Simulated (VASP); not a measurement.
**CdS: elastic constants with PBEsol**

Crystal: CdS.

```
Cd S
1.0
     0.00000    2.85741    2.85741
     2.85741    0.00000    2.85741
     2.85741    2.85741    0.00000
Cd S
1 1
Direct
  0.00000 0.00000 0.00000
  0.75000 0.75000 0.75000
```

```json
{"Program": "VASP 6.6.1", "Task": "elastic constants", "Functional": "PBEsol", "Potentials or basis": "VASP PAW PBE potentials, release 64 (Cd, S)", "Cutoff": "600 eV", "k mesh": "6 × 6 × 6", "Occupations": "gaussian, width 0.01 eV", "Spin": "no spin polarisation", "Dipole correction": "no", "Ions in elastic constants": "relaxed", "Further INCAR settings": "ALGO = Normal; EDIFF = 1e-08; IBRION = 6; POTIM = 0.015; NSW = 1; ISIF = 3"}
```

```yaml
Elastic_constants_C11_C12_C44: 91, 77, 22 GPa
Voigt_bulk_modulus: 81 GPa
Highest_phonon_frequency_at_Γ_LO-TO_splitting_left_out: 261 cm⁻¹
```

Phonon frequencies in cm⁻¹ (negative: imaginary):
| q point | frequencies |
| --- | --- |
| (0.000, 0.000, 0.000) | 0 0 0 261 261 261 |

Elastic tensor in Voigt notation (GPa, in the Cartesian axes of the cell as first typed):
```
91 77 77  0  0  0
77 91 77  0  0  0
77 77 91  0  0  0
 0  0  0 22  0  0
 0  0  0  0 22  0
 0  0  0  0  0 22
```

Clamped-ion elastic tensor (GPa):
```
91 77 77  0  0  0
77 91 77  0  0  0
77 77 91  0  0  0
 0  0  0 68  0  0
 0  0  0  0 68  0
 0  0  0  0  0 68
```

Wall time 6.5 min on 1 thread of Intel Xeon 8259CL, on a shared host, peak memory 0.26 GiB.

Pressure term: the cell is under a pressure of 4.5 GPa, the mean of the first three numbers on the first "in kB" line of OUTCAR. By the convention of its IBRION = 6 tables, VASP leaves the pressure out of the nine constants of the upper-left block (C11, C12, …, C33). The slopes of stress against strain, which give the moduli and decide stability, include it. So 4.5 GPa was added to those nine, and the others, such as C44, are unchanged. That makes C11 91 GPa in place of 86, and the Voigt bulk modulus 81 GPa in place of 77.

Caveat: the cell is under stress, which shifts elastic constants; the PAW data sets were made with another functional, which shifts forces and pressure a little.
